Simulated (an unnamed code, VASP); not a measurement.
Cu in VASP and in the unnamed code

```xyz
4
Lattice="2.5308 0.0000 0.0000 -1.2654 2.1917 0.0000 0.0000 0.0000 8.2618" Properties=species:S:1:pos:R:3 pbc="T T T"
Cu    0.0000    0.0000    0.0000
Cu    0.0000    1.4611    2.0655
Cu    0.0000    0.0000    4.1309
Cu    1.2654    0.7306    6.1964
```

Alike in both runs: task relaxation of cell and atoms; functional LDA; k mesh 11 × 11 × 3; occupations fermi-dirac, width 0.05 eV; no spin polarisation.

|  | VASP | unnamed code |
| --- | --- | --- |
| version | VASP 6.6.1 | unnamed code |
| potentials or method | VASP PAW LDA potentials, release 64 (Cu), cutoff 600 eV | plane waves, PAW |
| valence electrons in the cell | 44 | 76 |

```csv
,VASP,unnamed code,unnamed code less VASP
relaxed volume (Å³/atom),10.92,10.87,-0.042
relaxed length of the cell vector where the two differ most in proportion (Å),8.176,8.162,-0.0137
```

LDA's correlation is that of Perdew and Zunger in VASP and of Perdew and Wang (1992) in the unnamed code. VASP's potentials hold 44 valence electrons a cell and the unnamed code's 76, so a difference there can come from the potentials and not from the codes.
